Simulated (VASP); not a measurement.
Wanted: the native input for a VASP 6.6.1 run.

| Item | Value |
| --- | --- |
| Task | single point |
| Functional | PBE |
| Potentials or basis | VASP PAW PBE potentials, release 64 (Cd, H) |
| Cutoff | 500 eV |
| k mesh | 6 × 6 × 6 |
| Occupations | fermi-dirac, width 0.02 eV |
| Spin | no spin polarisation |
| Dipole correction | no |
| Further INCAR settings | ALGO = Normal; EDIFF = 1e-06; NBANDS = 14 |

The structure of CdH2 lies in POSCAR:

```
CdH2
1.0
    0.0000000000      2.5271675656      2.5271675656
    2.5271675656      0.0000000000      2.5271675656
    2.5271675656      2.5271675656      0.0000000000
Cd H
1 2
Direct
    0.0000000000      0.0000000000      0.0000000000
    0.2500000000      0.2500000000      0.2500000000
    0.7500000000      0.7500000000      0.7500000000
```

The input as run:

INCAR

```
SYSTEM = CdH2
PREC     = Accurate       ! precision mode
ENCUT    = 500            ! plane-wave cutoff, eV
EDIFF    = 1E-6           ! SCF threshold, eV
ISMEAR   = -1             ! smearing method
SIGMA    = 0.02           ! smearing width, eV
LREAL    = .False.        ! projectors in reciprocal space
LASPH    = .True.         ! aspherical terms in the spheres
NELM     = 120            ! most SCF steps
ALGO     = Normal         ! electronic algorithm
ISIF     = 2              ! what is computed and relaxed
LWAVE    = .False.        ! write WAVECAR
LCHARG   = .False.        ! write CHGCAR
GGA      = PE             ! functional
NBANDS   = 14             ! bands
GGA_COMPAT= .False.
```

KPOINTS

```
regular mesh
0
Gamma
  6 6 6
  0 0 0
```

Potentials or basis: VASP PAW PBE potentials, release 64 (Cd, H).

The run is started by

```bash
$ cat potpaw_PBE.64/Cd/POTCAR potpaw_PBE.64/H/POTCAR > POTCAR
$ mpirun -np 1 vasp_std > vasp.out
```

It gave:

* Pressure: 1.9 GPa
* Band gap on the k mesh: zero (bands 7 and 8 overlap by 0.87 eV)

Caveat: the structure was generated, so it needn't be the stable form of CdH2.

It took 11 s on 1 thread of Intel(R) Xeon(R) Processor (Emerald Rapids), with other jobs on the host, peak memory 0.15 GiB.
